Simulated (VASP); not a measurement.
# GaSiGeP in VASP: notebook

The runs below take GaSiGeP through single point, with PBE+D3(BJ).

Program: VASP 6.6.1. These are calculated values, not measurements. Logs are shortened: lines on timing, memory, paths and dates and some standing lists are left out, and cuts for length are marked.

### Step 1. The cell of the first run

The cell holds a slab with vacuum, 4 atoms: a = 3.901 Å, b = 3.901 Å, c = 18.485 Å, α = 90.00°, β = 90.00°, γ = 120.00°.

### Step 2. Single point, PBE+D3(BJ)

INCAR reads:

```
  ALGO = Normal
  DIPOL = 0.5 0.5 0.395
  EDIFF = 1E-6
  ENCUT = 410
  GGA = PE
  GGA_COMPAT = False
  IDIPOL = 3
  ISIF = 2
  ISMEAR = 0
  IVDW = 12
  LASPH = True
  LCHARG = False
  LDIPOL = True
  LREAL = False
  LWAVE = False
  NBANDS = 26
  NELM = 120
  NELMDL = -8
  PREC = Accurate
  SIGMA = 0.1
```

KPOINTS reads:

```
k-points
0
Gamma
  9 9 1
```

POSCAR reads:

```
GaSiGeP
1.0
    3.9009298307      0.0000000000      0.0000000000
   -1.9504649153      3.3783043318      0.0000000000
    0.0000000000      0.0000000000     18.4848148532
Ga P Si Ge
1 1 1 1
Direct
    0.3333333333      0.6666666667      0.2649096283
    0.6666666667      0.3333333333      0.2434430659
    0.5555555556      0.4444444444      0.5509827896
    0.8888888889      0.1111111111      0.5191723860
```

Potentials or basis: VASP PAW PBE potentials, release 64 (Ga_d, P, Si, Ge_d).

Command:

```sh
$ cat potpaw_PBE.64/Ga_d/POTCAR potpaw_PBE.64/P/POTCAR potpaw_PBE.64/Si/POTCAR potpaw_PBE.64/Ge_d/POTCAR > POTCAR
$ mpirun -np 1 vasp_std > vasp.out
```

OUTCAR:

```text
EDIFF = 1E-6
   ENCUT = 410
   GGA = PE
   ISIF = 2
   ISMEAR = 0
   IVDW = 12
   LASPH = True
   LREAL = False
   NELM = 120
   NELMDL = -8
   PREC = Accurate
 IVDW          = 12

 ion  position               nearest neighbor table
   1  0.333  0.667  0.265-   2 2.29   2 2.29   2 2.29
   2  0.667  0.333  0.243-   1 2.29   1 2.29   1 2.29
   3  0.556  0.444  0.551-   4 2.33   4 2.33   4 2.33
   4  0.889  0.111  0.519-   3 2.33   3 2.33   3 2.33

  LATTYP: Found a hexagonal cell.
 ALAT       =     3.9009298307
 C/A-ratio  =     4.7385663561

  Lattice vectors:

 A1 = (   3.9009298307,   0.0000000000,   0.0000000000)
 A2 = (  -1.9504649153,   3.3783043318,   0.0000000000)
 A3 = (   0.0000000000,   0.0000000000,  18.4848148532)

Analysis of symmetry for initial positions (statically):
=====================================================================
 Subroutine PRICEL returns:
 Original cell was already a primitive cell.

 Routine SETGRP: Setting up the symmetry group for a
 hexagonal supercell.

 Subroutine GETGRP returns: Found  2 space group operations
 (whereof  2 operations were pure point group operations)
 out of a pool of 24 trial point group operations.

The static configuration has the point symmetry C_1h.

Analysis of symmetry for dynamics (positions and initial velocities):
=====================================================================
 Subroutine PRICEL returns:
 Original cell was already a primitive cell.

 Routine SETGRP: Setting up the symmetry group for a
 hexagonal supercell.

 Subroutine GETGRP returns: Found  2 space group operations
 (whereof  2 operations were pure point group operations)
 out of a pool of 24 trial point group operations.

The dynamic configuration has the point symmetry C_1h.

 Subroutine INISYM returns: Found  2 space group operations
 (whereof  2 operations are pure point group operations),
 and found     1 'primitive' translations

----------------------------------------------------------------------------------------

                                     Primitive cell

  volume of cell :     243.6027

  direct lattice vectors                    reciprocal lattice vectors
     3.900929831  0.000000000  0.000000000     0.256349138  0.148003244  0.000000000
    -1.950464915  3.378304332  0.000000000     0.000000000  0.296006488  0.000000000
     0.000000000  0.000000000 18.484814853     0.000000000  0.000000000  0.054098459

  length of vectors
     3.900929831  3.900929831 18.484814853     0.296006488  0.296006488  0.054098459

  position of ions in fractional coordinates (direct lattice)
     0.333333333  0.666666667  0.264909628
     0.666666667  0.333333333  0.243443066
     0.555555556  0.444444444  0.550982790
     0.888888889  0.111111111  0.519172386

  ion indices of the primitive-cell ions
   primitive index   ion index
                 1           1
                 2           2
                 3           3
                 4           4

----------------------------------------------------------------------------------------

 KPOINTS: k-points

Automatic generation of k-mesh.
 Grid dimensions read from file:
 generate k-points for:    9    9    1

 Generating k-lattice:

  Cartesian coordinates                     Fractional coordinates (reciprocal lattice)
     0.028483238  0.016444805  0.000000000     0.111111111  0.000000000  0.000000000
     0.000000000  0.032889610  0.000000000     0.000000000  0.111111111  0.000000000
     0.000000000  0.000000000  0.054098459     0.000000000  0.000000000  1.000000000

  Length of vectors
     0.032889610  0.032889610  0.054098459

  Shift w.r.t. Gamma in fractional coordinates (k-lattice)
     0.000000000  0.000000000  0.000000000

 Subroutine IBZKPT returns following result:
 ===========================================

 Found     25 irreducible k-points:

 Following reciprocal coordinates:
            Coordinates               Weight
  0.000000  0.000000  0.000000      1.000000
  0.111111  0.000000  0.000000      4.000000
 -0.111111  0.111111  0.000000      2.000000
  0.222222 -0.000000  0.000000      4.000000
 -0.222222  0.222222  0.000000      2.000000
  0.333333  0.000000  0.000000      4.000000
[... 16 lines left out ...]
 -0.222222 -0.444444  0.000000      4.000000
  0.444444  0.333333  0.000000      4.000000
   k-points           NKPTS =     25   k-points in BZ     NKDIM =     25   number of bands    NBANDS=     26
   number of dos      NEDOS =    301   number of ions     NIONS =      4
   total plane-waves  NPLWV =  98784
   dimension x,y,z NGX =    28 NGY =   28 NGZ =  126
   dimension x,y,z NGXF=    56 NGYF=   56 NGZF=  252
   ions per type =               1   1   1   1
   NGX,Y,Z   is equivalent  to a cutoff of  11.93, 11.93, 11.33 a.u.
   NGXF,Y,Z  is equivalent  to a cutoff of  23.87, 23.87, 22.66 a.u.
 SYSTEM =  unknown system
   PREC   = accura    normal or accurate (medium, high low for compatibility)
   ISTART =      0    job   : 0-new  1-cont  2-samecut
   ICHARG =      2    charge: 1-file 2-atom 10-const
   ISPIN  =      1    spin polarized calculation?
   LNONCOLLINEAR =      F non collinear calculations
   LSORBIT =      F    spin-orbit coupling
   LASPH  =      T    aspherical Exc in radial PAW
   ENCUT  =  410.0 eV  30.13 Ry    5.49 a.u.   6.44  6.44 30.52*2*pi/ulx,y,z
   NELM   =    120;   NELMIN=  2; NELMDL= -8     # of ELM steps
   EDIFF  = 0.1E-05   stopping-criterion for ELM
   LREAL  =      F    real-space projection
   EDIFFG = 0.1E-04   stopping-criterion for IOM
   NSW    =      0    number of steps for IOM
   IBRION =     -1    ionic relax: 0-MD 1-quasi-New 2-CG
   NFREE  =      0    steps in history (QN), initial steepest desc. (CG)
   ISIF   =      2    stress and relaxation
   ISYM   =      2    0-nonsym 1-usesym 2-fastsym
   POTIM  = 0.5000    time-step for ionic-motion
   TEBEG  =    0.0;   TEEND  =   0.0 temperature during run
   PSTRESS=    0.0 pullay stress
   NELECT =      36.0000    total number of electrons
   NUPDOWN=      -1.0000    fix difference up-down
   EMIN   =  10.00;   EMAX   =-10.00  energy-range for DOS
   EFERMI =   0.00;   METHOD = LEGACY
   ISMEAR =     0;   SIGMA  =   0.10  broadening in eV -4-tet -1-fermi 0-gaus
   EFERMI_NEDOS =   21; number of points for ismear=-14 and -15
   IALGO  =     38    algorithm
   IMIX   =      4    mixing-type and parameters
     AMIX     =   0.40;   BMIX     =  1.00
     AMIX_MAG =   1.60;   BMIX_MAG =  1.00
  volume/ion in A,a.u.               =      60.90       410.98
  Fermi-wavevector in a.u.,A,eV,Ry     =   0.865529  1.635613 10.192676  0.749141
  Thomas-Fermi vector in A             =   1.983786
   LORBIT       =      0    0 simple, 1 ext, 2 COOP (PROOUT), +10 PAW based schemes
   GGA     = PE    functional components
   LHFCALC =     F    Hartree Fock is set to
   AEXX    =    0.0000 exact exchange contribution
   IVDW    =    12    specifies the selected vdW correction
   LEPSILON=     F    determine dielectric tensor
   LRPA    =     F    only Hartree local field effects (RPA)
 non-spin polarized calculation
 Gauss-broadening in eV      SIGMA  =   0.10
  energy-cutoff  :      410.00
  volume of cell :      243.60
 maximum number of plane-waves:      4639
 NGX is ok and might be reduce to    28
   NGX = 13   NGY = 13   NGZ = 61

 dipolmoment           0.000000      0.000000      0.000075 electrons x Angstroem

 number of electron      35.9999993 magnetization

 dipolmoment           0.000000      0.000000     -0.048702 electrons x Angstroem

 Free energy of the ion-electron system (eV)
  ---------------------------------------------------
  ext. energy  EPLUGINS =         0.00000000
  ---------------------------------------------------
  free energy    TOTEN  =       -17.02927717 eV

  energy without entropy =      -17.02653230  energy(sigma->0) =      -17.02790474

 E-fermi :  -1.4643     XC(G=0):  -4.4112

 val. band max:       -1.4764853386   @ k =   0.3333   0.3333   0.0000
 cond. band min:      -1.4520582547   @ k =   0.3333   0.3333   0.0000
 fundamental gap:      0.0244270840
 Fermi energy:        -1.4642717965

 k-point     1 :       0.0000    0.0000    0.0000
  band No.  band energies     occupation
      1     -25.8475      2.00000
      2     -25.8156      2.00000
      3     -25.8155      2.00000
      4     -25.7715      2.00000
      5     -25.7714      2.00000
      6     -16.4890      2.00000
[... 18 lines left out ...]
     25       2.8957      0.00000
     26       2.8958      0.00000

 k-point     2 :       0.1111    0.0000    0.0000
  band No.  band energies     occupation
      1     -25.8467      2.00000
      2     -25.8161      2.00000
      3     -25.8155      2.00000
      4     -25.7716      2.00000
      5     -25.7704      2.00000
      6     -16.4826      2.00000
[... 18 lines left out ...]
     25       2.8993      0.00000
     26       3.2651      0.00000

 k-point     3 :      -0.1111    0.1111    0.0000
  band No.  band energies     occupation
      1     -25.8467      2.00000
      2     -25.8160      2.00000
      3     -25.8156      2.00000
      4     -25.7717      2.00000
      5     -25.7703      2.00000
      6     -16.4826      2.00000
[... 18 lines left out ...]
     25       2.8976      0.00000
     26       3.2666      0.00000

 k-point     4 :       0.2222   -0.0000    0.0000
  band No.  band energies     occupation
      1     -25.8447      2.00000
      2     -25.8174      2.00000
      3     -25.8155      2.00000
      4     -25.7720      2.00000
      5     -25.7675      2.00000
      6     -16.4686      2.00000
[... 18 lines left out ...]
     25       3.8831      0.00000
     26       3.9067      0.00000

 k-point     5 :      -0.2222    0.2222    0.0000
  band No.  band energies     occupation
      1     -25.8447      2.00000
      2     -25.8173      2.00000
      3     -25.8156      2.00000
      4     -25.7721      2.00000
      5     -25.7674      2.00000
      6     -16.4686      2.00000
[... 18 lines left out ...]
     25       3.8816      0.00000
     26       3.8818      0.00000

 k-point     6 :       0.3333    0.0000    0.0000
  band No.  band energies     occupation
      1     -25.8425      2.00000
      2     -25.8187      2.00000
      3     -25.8155      2.00000
      4     -25.7723      2.00000
      5     -25.7642      2.00000
      6     -16.4575      2.00000
[... 427 lines left out ...]
 k-point    21 :      -0.2222    0.4444    0.0000
  band No.  band energies     occupation
      1     -25.8413      2.00000
      2     -25.8189      2.00000
      3     -25.8161      2.00000
      4     -25.7710      2.00000
      5     -25.7642      2.00000
      6     -16.4443      2.00000
[... 18 lines left out ...]
     25       3.8125      0.00000
     26       4.0492      0.00000

 k-point    22 :       0.3333    0.2222    0.0000
  band No.  band energies     occupation
      1     -25.8401      2.00000
      2     -25.8194      2.00000
      3     -25.8164      2.00000
      4     -25.7700      2.00000
      5     -25.7637      2.00000
      6     -16.4344      2.00000
[... 18 lines left out ...]
     25       4.4945      0.00000
     26       5.2601      0.00000

 k-point    23 :      -0.2222   -0.4444    0.0000
  band No.  band energies     occupation
      1     -25.8401      2.00000
      2     -25.8193      2.00000
      3     -25.8164      2.00000
      4     -25.7701      2.00000
      5     -25.7637      2.00000
      6     -16.4344      2.00000
[... 18 lines left out ...]
     25       4.5671      0.00000
     26       5.2568      0.00000

 k-point    24 :       0.4444    0.3333    0.0000
  band No.  band energies     occupation
      1     -25.8400      2.00000
      2     -25.8193      2.00000
      3     -25.8165      2.00000
      4     -25.7701      2.00000
      5     -25.7636      2.00000
      6     -16.4344      2.00000
[... 18 lines left out ...]
     25       4.5791      0.00000
     26       5.2771      0.00000

 [... further k-points ...]

------------------------ aborting loop because EDIFF is reached ----------------------------------------

 vacuum level on the upper side and lower side of the slab       (xc-potential included)        -0.456         0.152

 Edisp (eV)   -0.70535

 E8    (eV) :    -0.3090

  FORCE on cell =-STRESS in cart. coord.  units (eV):
  Direction    XX          YY          ZZ          XY          YZ          ZX
  --------------------------------------------------------------------------------------
  -------------------------------------------------------------------------------------
  Total      -0.25319    -0.27093    -0.52207    -0.01536     0.00933    -0.01616
  in kB      -1.66524    -1.78193    -3.43366    -0.10105     0.06137    -0.10630
  external pressure =       -2.29 kB  Pullay stress =        0.00 kB

 VOLUME and BASIS-vectors are now :
 -----------------------------------------------------------------------------
  energy-cutoff  :      410.00
  volume of cell :      243.60
      direct lattice vectors                 reciprocal lattice vectors
     3.900929831  0.000000000  0.000000000     0.256349138  0.148003244  0.000000000
    -1.950464915  3.378304332  0.000000000     0.000000000  0.296006488  0.000000000
     0.000000000  0.000000000 18.484814853     0.000000000  0.000000000  0.054098459

 POSITION                                       TOTAL-FORCE (eV/Angst)
 -----------------------------------------------------------------------------------
     -0.00000      2.25220      4.89681         0.001262     -0.000728      0.033253
      1.95046      1.12610      4.50000         0.000554     -0.000320      0.047864
      1.30031      1.50147     10.18481        -0.007448      0.004300      0.001490
      3.25077      0.37537      9.59681         0.005632     -0.003252     -0.082606
 -----------------------------------------------------------------------------------
    total drift:                                0.001339     -0.000775     -0.000292

  FREE ENERGIE OF THE ION-ELECTRON SYSTEM (eV)
  ---------------------------------------------------
  free  energy   TOTEN  =       -17.7346226976 eV

  energy  without entropy=      -17.7318778285  energy(sigma->0) =      -17.73325026

 vacuum level on the upper side and lower side of the slab         3.028         3.714
```

It took 2.5 min on 1 thread of AMD EPYC 7R43 (Zen 3), shared host; peak memory 0.35 GiB.

Results:

```
Free energy                : -17.7346 eV
Largest force              : 0.083 eV/Å
Band gap on the k mesh     : 0.02 eV
Dispersion energy per atom : -0.176 eV
```

Forces on the atoms (eV/Å):
```
Ga   0.001 -0.001  0.033
P    0.001  0.000  0.048
Si  -0.007  0.004  0.001
Ge   0.006 -0.003 -0.083
```

Caveat: semilocal functionals underestimate gaps, and a narrow one can read as zero.

[end of part 1 of 2]
